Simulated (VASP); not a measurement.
The system is Ce3CoBr3.

```
CELL_PARAMETERS angstrom
5.90653 0.00000 0.00000
0.00000 5.90653 0.00000
0.00000 0.00000 5.90653
ATOMIC_POSITIONS crystal
Ce 0.50000 0.50000 0.00000
Ce 0.00000 0.50000 0.50000
Ce 0.50000 0.00000 0.50000
Co 0.50000 0.50000 0.50000
Br 0.50000 0.00000 0.00000
Br 0.00000 0.50000 0.00000
Br 0.00000 0.00000 0.50000
```

| Quantity | Value |
| --- | --- |
| Program | VASP 6.6.1 |
| Task | relaxation of cell and atoms |
| Functional | PBEsol |
| Dispersion | D4 |
| Potentials or basis | VASP PAW PBE potentials, release 64 (Ce, Co, Br) |
| Cutoff | 600 eV |
| k mesh | 3 × 3 × 3 |
| Occupations | methfessel-paxton, width 0.001 eV |
| Spin | no spin polarisation |

At the start: pressure -4.8 GPa; volume 29.44 Å³/atom.

Task: Where does the relaxation end?

Result: Over 3 steps the energy falls by 44.8 meV/atom and the volume is 26.71 Å³/atom (-9.3 %); space group Pm-3m (No. 221, to 0.1 Å) before and after.

The path:
| step | energy change (eV) | largest force (eV/Å) | pressure (GPa) | volume (Å³) |
| --- | --- | --- | --- | --- |
| 1 | 0.0000 | 0.0000 | -4.83 | 206.06 |
| 2 | -0.2695 | 0.0000 | 2.27 | 180.72 |
| 3 | -0.3133 | 0.0000 | 0.02 | 187.00 |

Final structure:
```xyz
7
Lattice="5.7185 0.0000 0.0000 0.0000 5.7185 0.0000 0.0000 0.0000 5.7185" Properties=species:S:1:pos:R:3 pbc="T T T"
Ce    2.8592    2.8592    0.0000
Ce    0.0000    2.8592    2.8592
Ce    2.8592    0.0000    2.8592
Co    2.8592    2.8592    2.8592
Br    2.8592    0.0000    0.0000
Br    0.0000    2.8592    0.0000
Br    0.0000    0.0000    2.8592
```

Caveat: the PAW data sets were made with another functional, which shifts forces and pressure a little; the run has no spin polarisation; semilocal functionals describe open f shells poorly, which spoils levels, moments and volumes.

Timing: the PBEsol+D4 cell relaxation behind this (7 atoms in its input) took 3.2 min of wall time on one MPI rank of Intel Xeon Platinum 8488C (Sapphire Rapids). Launch command: `mpirun -np 1 vasp_std > vasp.out`. The host was shared with other jobs, which can slow a run.
